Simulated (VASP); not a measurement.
Set up this calculation in VASP 6.6.1, as the native input.

* Task: single point
* Functional: PBE
* Potentials or basis: VASP PAW PBE potentials, release 64 (Tb, Y_sv, Al)
* Cutoff: 690 eV
* k mesh: 4 × 4 × 4
* Occupations: gaussian, width 0.1 eV
* Spin: no spin polarisation
* Dipole correction: no
* Second try: not_converged
* Further INCAR settings: ALGO = All; EDIFF = 1e-06; NBANDS = 30

The structure of TbYAl4 lies in POSCAR:

```
TbYAl4
1.0
    0.0000000000      4.0143091400      4.0143091400
    4.0143091400      0.0000000000      4.0143091400
    4.0143091400      4.0143091400      0.0000000000
Tb Y Al
1 1 4
Direct
    0.5000000000      0.5000000000      0.5000000000
    0.7500000000      0.7500000000      0.7500000000
    0.1262326000      0.1262326000      0.1262326000
    0.1262326000      0.1262326000      0.6213022000
    0.1262326000      0.6213022000      0.1262326000
    0.6213022000      0.1262326000      0.1262326000
```

The cell was generated, and may not be a known phase.

One way to write it, as run:

INCAR

```
ALGO = All ; EDIFF = 1E-6
ENCUT = 690 ; GGA = PE
GGA_COMPAT = False ; ISEARCH = 1
ISIF = 2 ; ISMEAR = 0
KPAR = 4 ; LASPH = True
LCHARG = False ; LMAXMIX = 6
LREAL = False ; LWAVE = False
NBANDS = 30 ; NELM = 300
PREC = Accurate ; SIGMA = 0.1
```

KPOINTS

```
k-points
0
Gamma
  4 4 4
```

Potentials or basis: VASP PAW PBE potentials, release 64 (Tb, Y_sv, Al).

The run is started by

```console
$ cat potpaw_PBE.64/Tb/POTCAR potpaw_PBE.64/Y_sv/POTCAR potpaw_PBE.64/Al/POTCAR > POTCAR
$ mpirun -np 4 vasp_std > vasp.out
```

Results of the run:

- Pressure: -3.2 GPa
- Largest force: 0.174 eV/Å
- Band gap on the k mesh: zero (bands 21 and 22 overlap by 0.08 eV)

Caveat: the cell stands under tension; spin-orbit coupling is left out, which moves the levels of the heavy elements; semilocal functionals describe open f shells poorly, which spoils levels, moments and volumes.

It took 4.3 min on 4 MPI ranks on Intel(R) Xeon(R) Platinum 8259CL CPU @ 2.50GHz (Skylake/Cascade Lake), on a shared host, peak memory 0.43 GiB a rank.
